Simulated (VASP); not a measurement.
Write the native input for VASP 6.6.1 that does the following.

* Task: relaxation of cell and atoms
* Functional: PBE
* Potentials or basis: VASP PAW PBE potentials, release 64 (Ta_pv, Si, N)
* Cutoff: 600 eV
* k mesh: 3 × 3 × 3
* Occupations: gaussian, width 0.15 eV
* Spin: no spin polarisation
* Dipole correction: no
* Further INCAR settings: ALGO = Normal; EDIFF = 1e-07; IBRION = 2; EDIFFG = -0.08; NSW = 36; ISIF = 3

The structure of Ta3Si3N lies in POSCAR:

```
Ta3Si3N
1.0
    4.4128019700      0.0000000000      0.0000000000
    0.0000000000      4.4128019700      0.0000000000
    0.0000000000      0.0000000000      4.4128019700
Ta Si N
3 3 1
Direct
    0.0000000000      0.5000000000      0.0000000000
    0.0000000000      0.0000000000      0.5000000000
    0.5000000000      0.0000000000      0.0000000000
    0.5000000000      0.0000000000      0.5000000000
    0.5000000000      0.5000000000      0.0000000000
    0.0000000000      0.5000000000      0.5000000000
    0.5000000000      0.5000000000      0.5000000000
```

The cell was generated, and may not be a known phase.

These files were run (other wordings do the same):

INCAR

```
PREC = Accurate
ENCUT = 600
EDIFF = 1E-7
ISMEAR = 0
SIGMA = 0.15
LREAL = F
LASPH = T
NELM = 120
ALGO = Normal
ISIF = 3
LWAVE = F
LCHARG = F
GGA = PE
IBRION = 2
NSW = 36
EDIFFG = -0.08
GGA_COMPAT = F
NELMIN = 4
```

KPOINTS

```
Automatic mesh
0
Gamma
  3 3 3
```

Potentials or basis: VASP PAW PBE potentials, release 64 (Ta_pv, Si, N).

Run with:

```console
$ cat potpaw_PBE.64/Ta_pv/POTCAR potpaw_PBE.64/Si/POTCAR potpaw_PBE.64/N/POTCAR > POTCAR
$ mpirun -np 1 vasp_std > vasp.out
```

It gave:

```yaml
Relaxed_volume: 17.47 Å³/atom
Relaxed_cell: a = 4.964 Å, b = 4.964 Å, c = 4.964 Å, α = 90.00°, β = 90.00°, γ = 90.00°
Space_group_after_relaxing_to_0.1_Å: Pm-3m (No. 221)
Energy_gained_by_relaxing: 1182.3 meV/atom
Ionic_steps: 5
Pressure_after_relaxing: 0.1 GPa
Band_gap_on_the_k_mesh: zero (bands 25 and 26 overlap by 0.15 eV)
```

Caveat: the k points lie up to 0.42 Å⁻¹ apart in the final cell; the volume moved by over 15 % at a fixed basis, so the end points are rough; spin-orbit coupling is left out, which moves the levels of the heavy elements.

It took 2.6 min on 1 thread of Intel Xeon 8481C (shared host), peak memory 0.21 GiB.
